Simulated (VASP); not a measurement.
## SiC: single point with r2SCAN

Crystal: SiC.

```
Si C
1.0
     3.07536    0.00000    0.00000
    -1.53768    2.66334    0.00000
     0.00000    0.00000    5.04811
Si C
2 2
Direct
  0.33333 0.66667 0.99959
  0.66667 0.33333 0.49959
  0.33333 0.66667 0.37541
  0.66667 0.33333 0.87541
```

```
Program                : VASP 6.6.1
Task                   : single point
Functional             : r2SCAN
Potentials or basis    : VASP PAW PBE potentials, release 64 (Si, C)
Cutoff                 : 660 eV
k mesh                 : 6 × 6 × 2
Occupations            : gaussian, width 0.01 eV
Spin                   : no spin polarisation
Dipole correction      : no
Further INCAR settings : ALGO = Normal; EDIFF = 1e-06; NBANDS = 16
```

```
Pressure               : -0.3 GPa
Largest force          : 0.033 eV/Å
Band gap on the k mesh : 2.66 eV, indirect (least direct gap 4.48 eV)
```

Forces on the atoms (eV/Å):
```
Si   0.000  0.000 -0.033
Si   0.000  0.000 -0.033
C    0.000  0.000  0.033
C    0.000  0.000  0.033
```

Stress tensor (GPa, compression positive):
```
-0.57  0.00  0.00
 0.00 -0.57  0.00
 0.00  0.00  0.22
```

Levels at points of the mesh, in eV from the valence-band top:
| k point | band 6 | band 7 | band 8 | band 9 | band 10 | band 11 |
| --- | --- | --- | --- | --- | --- | --- |
| (0.00, 0.00, 0.00) | -0.11 | 0.00 | 0.00 | 5.38 | 6.77 | 7.19 |
| (0.50, 0.00, 0.00) | -3.48 | -3.36 | -1.26 | 3.23 | 4.66 | 7.47 |
| (0.00, 0.00, 0.50) | -0.75 | -0.75 | -0.75 | 6.50 | 6.50 | 7.89 |
| (0.50, 0.00, 0.50) | -2.56 | -2.44 | -2.44 | 3.72 | 3.72 | 5.79 |

Run time: 32 s on 1 thread of Intel(R) Xeon(R) Platinum 8559C (Emerald Rapids) (shared host), peak memory 0.18 GiB.

Caveat: the k points lie up to 0.62 Å⁻¹ apart; the PAW data sets were made with another functional, which shifts forces and pressure a little. r2SCAN opens gaps a little over a GGA but as a rule still falls short of measured ones.
